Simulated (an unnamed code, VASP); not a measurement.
## One calculation of Al2Cu, two programs

The input POSCAR:

```
Al2Cu
1.0
    0.0000000000     -4.0880282815      0.0000000000
    0.0000000000      0.0000000000     -2.8513253939
   12.7640848444      0.0000000000      0.0000000000
Al Cu
6 3
Direct
    0.0000000000      0.5000000000      0.0800529518
    0.0000000000      0.5000000000      0.4003288142
    0.0000000000      0.5000000000      0.7206046766
    0.5000000000      0.5000000000      0.8807426078
    0.5000000000      0.5000000000      0.2401908830
    0.5000000000      0.5000000000      0.5604667454
    0.0000000000      0.0000000000      0.2401908830
    0.0000000000      0.0000000000      0.5604667454
    0.0000000000      0.0000000000      0.8807426078
```

The input INCAR.step1:

```
SYSTEM = Al2Cu
PREC = Accurate
ENCUT = 520
ISMEAR = 0
SIGMA = 0.15
LREAL = .FALSE.
LASPH = .TRUE.
NELM = 60
NBANDS = 36
GGA = PE
ALGO = Normal
EDIFF = 1E-4
LWAVE = .TRUE.
LCHARG = .FALSE.
KPAR = 4
```

INCAR.step2

```
SYSTEM = Al2Cu
PREC = Accurate
ENCUT = 520
EDIFF = 1E-7
ISMEAR = 0
SIGMA = 0.15
LREAL = .FALSE.
LASPH = .TRUE.
NELM = 60
ALGO = Normal
ISIF = 2
LWAVE = .FALSE.
LCHARG = .FALSE.
METAGGA = R2SCAN
LMIXTAU = .TRUE.
NBANDS = 36
ISTART = 1
KPAR = 4
```

File KPOINTS:

```
Automatic mesh
0
G
  11 16 4
  0 0 0
```

Input for the unnamed code:

```yaml
crystal:
  lattice:
    - [0.0, -4.0880282815, 0.0]
    - [0.0, 0.0, -2.8513253939]
    - [12.7640848444, 0.0, 0.0]
  atoms:
    - { symbol: Al, position: [0.0, 0.5, 0.0800529518] }
    - { symbol: Al, position: [0.0, 0.5, 0.4003288142] }
    - { symbol: Al, position: [0.0, 0.5, 0.7206046766] }
    - { symbol: Al, position: [0.5, 0.5, 0.8807426078] }
    - { symbol: Al, position: [0.5, 0.5, 0.240190883] }
    - { symbol: Al, position: [0.5, 0.5, 0.5604667454] }
    - { symbol: Cu, position: [0.0, 0.0, 0.240190883] }
    - { symbol: Cu, position: [0.0, 0.0, 0.5604667454] }
    - { symbol: Cu, position: [0.0, 0.0, 0.8807426078] }
basis:
  ecutwfc: 500
kpoints:
  mp_grid: { grid: [11, 16, 4] }
hamiltonian:
  xc: r2scan
scf:
  occupations: { method: gaussian, width: 0.15 }
output:
  forces: true
  stress: true
  eigenvalues: true
```

Alike in both runs: task single point; functional r2SCAN; k mesh 11 × 16 × 4; occupations gaussian, width 0.15 eV; no spin polarisation.

```csv
,VASP,unnamed code
version,VASP 6.6.1,unnamed code
potentials or method,"VASP PAW PBE potentials, release 64 (Al, Cu)","scalar-relativistic, plane waves, PAW"
plane-wave cutoff (eV),520,500
valence electrons in the cell,51,75
```

|  | VASP | unnamed code | unnamed code less VASP |
| --- | --- | --- | --- |
| gap on the k mesh at the Fermi level (eV) | none | none | - |
| pressure (GPa) | -2.1 | -2.0 | +0.10 |
| traceless stress, the component that is largest in VASP (GPa) | -2.46 | -2.51 | -0.044 |
| rms of the force components (eV/Å) | 0.282 | 0.284 | +0.0022 |

VASP's potentials were made for PBE, not for r2SCAN. Atom by atom the forces differ by 0.003 eV/Å (rms over components). A gap of «none» marks a metal or a gap that the smearing closes. VASP's potentials hold 51 valence electrons a cell and the unnamed code's 75, so a difference there can come from the potentials and not from the codes.

Cost of the runs:

- unnamed code: 188 s of wall time on 2 threads of an Intel Xeon at 2.5 GHz (Skylake/Cascade Lake), started by `dft run input.yaml --threads 2 --pin off --max-ram 5120MiB --backend cpu --events-out ev --progress --plain --runs-dir out`.

Each run was timed once on a host shared with other jobs, which can slow it. A time includes anything else that the run computed. The unnamed code was a development build. These times show the scale of the cost.
